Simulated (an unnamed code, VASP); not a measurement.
**Y2P: VASP beside the unnamed code**

```
CELL_PARAMETERS angstrom
1.91171 1.10373 5.77385
-1.91171 1.10373 5.77385
0.00000 -2.20745 5.77385
ATOMIC_POSITIONS crystal
Y 0.75000 0.75000 0.75000
Y 0.25000 0.25000 0.25000
P 0.00000 0.00000 0.00000
```

Alike in both runs: task single point; functional PBE; k mesh 6 × 6 × 6; occupations gaussian, width 0.1 eV; no spin polarisation.

|  | VASP | unnamed code |
| --- | --- | --- |
| version | VASP 6.6.1 | unnamed code |
| potentials or method | VASP PAW PBE potentials, release 64 (Y_sv, P) | scalar-relativistic, plane waves, PAW |
| plane-wave cutoff (eV) | 500 | 420 |
| valence electrons in the cell | 27 | 27 |

The unnamed code gave:

| Property | Result |
| --- | --- |
| gap on the k mesh at the Fermi level (eV) | none |
| pressure (GPa) | 11.1 |
| traceless stress, the component that is largest in VASP (GPa) | 2.37 |
| rms of the force components (eV/Å) | 0.586 |

**Question.** What did VASP give for the same quantities?

**Answer.** gap on the k mesh at the Fermi level (eV): none; pressure (GPa): 11.0; traceless stress, the component that is largest in VASP (GPa): 2.38; rms of the force components (eV/Å): 0.583.

Atom by atom the forces differ by 0.003 eV/Å (rms over components). A gap of «none» marks a metal or a gap that the smearing closes.

Time and hardware:

|  | VASP | unnamed code |
| --- | --- | --- |
| wall time | not given | 2.9 s |
| run on | 1 core | 1 thread |
| processor | Intel Xeon 8259CL | Arm Neoverse V1 |
| launch command | `mpirun -np 1 vasp_std > vasp.out` | `dft run input.yaml --threads 1 --pin off --max-ram 2560MiB --backend cpu --events-out ev --progress --plain --runs-dir out` |

Each time is that of a single run on a shared host, so it is rough. A run may also have computed things that aren't shown. The unnamed code was a development build.
